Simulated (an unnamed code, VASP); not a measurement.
# HgSe: VASP beside the unnamed code

Contents of INCAR:

```
PREC = Accurate ; ENCUT = 500
EDIFF = 1E-7 ; ISMEAR = -1
SIGMA = 0.05 ; LREAL = F
LASPH = T ; NELM = 120
ALGO = Normal ; ISIF = 3
LWAVE = F ; LCHARG = F
GGA = RE ; IVDW = 12
IBRION = 2 ; NSW = 80
EDIFFG = -0.02 ; GGA_COMPAT = F
NELMIN = 4
```

File KPOINTS:

```
Automatic mesh
0
Gamma
  8 8 8
```

POSCAR

```
HgSe
1.0
    0.0000000000      3.0390000000      3.0390000000
    3.0390000000      0.0000000000      3.0390000000
    3.0390000000      3.0390000000      0.0000000000
Hg Se
1 1
Direct
    0.0000000000      0.0000000000      0.0000000000
    0.7500000000      0.7500000000      0.7500000000
```

input.yaml

```yaml
crystal:
  lattice:
    - [0.0, 3.039, 3.039]
    - [3.039, 0.0, 3.039]
    - [3.039, 3.039, 0.0]
  atoms:
    - { symbol: Hg, position: [0.0, 0.0, 0.0] }
    - { symbol: Se, position: [0.75, 0.75, 0.75] }
kpoints:
  mp_grid: { grid: [8, 8, 8] }
scf:
  occupations: { method: fermi_dirac, width: 0.05 }
hamiltonian:
  xc: revpbe
  dispersion: d3bj
  pseudopotentials: { kind: all_electron, lapw: { basis_error: 0.001 } }
output:
  forces: true
  stress: true
relax:
  f_tol: 0.02
  max_steps: 60
  cell: {}
```

Alike in both runs: task relaxation of cell and atoms; functional revPBE; dispersion D3(BJ); k mesh 8 × 8 × 8; occupations fermi-dirac, width 0.05 eV; no spin polarisation.

```csv
,VASP,unnamed code
version,VASP 6.6.1,unnamed code
potentials or method,"VASP PAW PBE potentials, release 64 (Hg, Se), cutoff 500 eV","all-electron LAPW, scalar-relativistic"
```

VASP gave:

```
relaxed volume (Å³/atom)                                     : 29.21
relaxed cell length with the largest relative difference (Å) : 4.356
```

What did the unnamed code give for the same quantities?

Relaxed volume (Å³/atom): 29.09; relaxed cell length with the largest relative difference (Å): 4.349.

VASP's potentials were made for PBE, not for revPBE. The unnamed code ran all-electron here, and VASP with PAW potentials.

Neither program's run includes spin-orbit coupling.

How long it took:

- unnamed code: 61 s of wall time on 1 thread of an Arm Neoverse V1, started by `dft run input.yaml --threads 1 --pin off --max-ram 3072MiB --backend cpu --events-out ev --progress --plain --runs-dir out`.

Each run was timed once on a host shared with other jobs, which can slow it. The unnamed code's time covers its whole relaxation, of 4 steps. The unnamed code was a development build. These times show the scale of the cost.
